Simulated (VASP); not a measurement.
Zr: single point with PBEsol

The system is Zr.

```
CELL_PARAMETERS angstrom
-1.79261 1.81795 1.86660
1.81795 -1.79261 1.86660
1.69805 1.69805 -1.84126
ATOMIC_POSITIONS crystal
Zr 0.00000 0.00000 0.00000
```

This cell differs from its parent crystal: strained.

- Program: VASP 6.6.1
- Task: single point
- Functional: PBEsol
- Potentials or basis: VASP PAW PBE potentials, release 64 (Zr_sv)
- Cutoff: 520 eV
- k mesh: 14 × 14 × 16
- Occupations: gaussian, width 0.1 eV
- Spin: no spin polarisation

| Item | Value |
| --- | --- |
| Pressure | -4.6 GPa |
| Band gap on the k mesh | zero (band 6 reaches 9.55 eV, above the bottom of band 7 at 8.09 eV) |

Stress tensor (GPa, compression positive):
```
-4.81  1.21 -0.41
 1.21 -4.81 -0.41
-0.41 -0.41 -4.26
```

Levels at points of the mesh, in eV from the Fermi level:
| k point | band 3 | band 4 | band 5 | band 6 | band 7 | band 8 | band 9 | band 10 |
| --- | --- | --- | --- | --- | --- | --- | --- | --- |
| (0.00, 0.00, 0.00) | -25.91 | -25.84 | -5.40 | 0.59 | 1.30 | 1.46 | 3.24 | 4.07 |
| (0.50, 0.00, 0.00) | -26.19 | -25.87 | -2.82 | -0.52 | 1.45 | 3.29 | 4.45 | 6.24 |
| (0.50, 0.50, 0.00) | -26.18 | -25.91 | -2.84 | -1.17 | 1.55 | 4.40 | 4.84 | 6.25 |
| (0.00, 0.00, 0.50) | -26.32 | -25.97 | -2.83 | -1.01 | 2.25 | 3.90 | 4.25 | 6.72 |
| (0.50, 0.00, 0.50) | -26.21 | -25.90 | -2.80 | -0.44 | 1.63 | 3.12 | 4.28 | 6.33 |
| (0.50, 0.50, 0.50) | -26.61 | -26.46 | -2.66 | -2.48 | 5.37 | 5.54 | 6.23 | 6.63 |

Wall time 2.3 min on 1 thread of Intel Xeon 6975P-C, on a shared host, peak memory 0.33 GiB.

Caveat: the cell differs from its parent crystal (strained); the PAW data sets were made with another functional, which shifts forces and pressure a little.
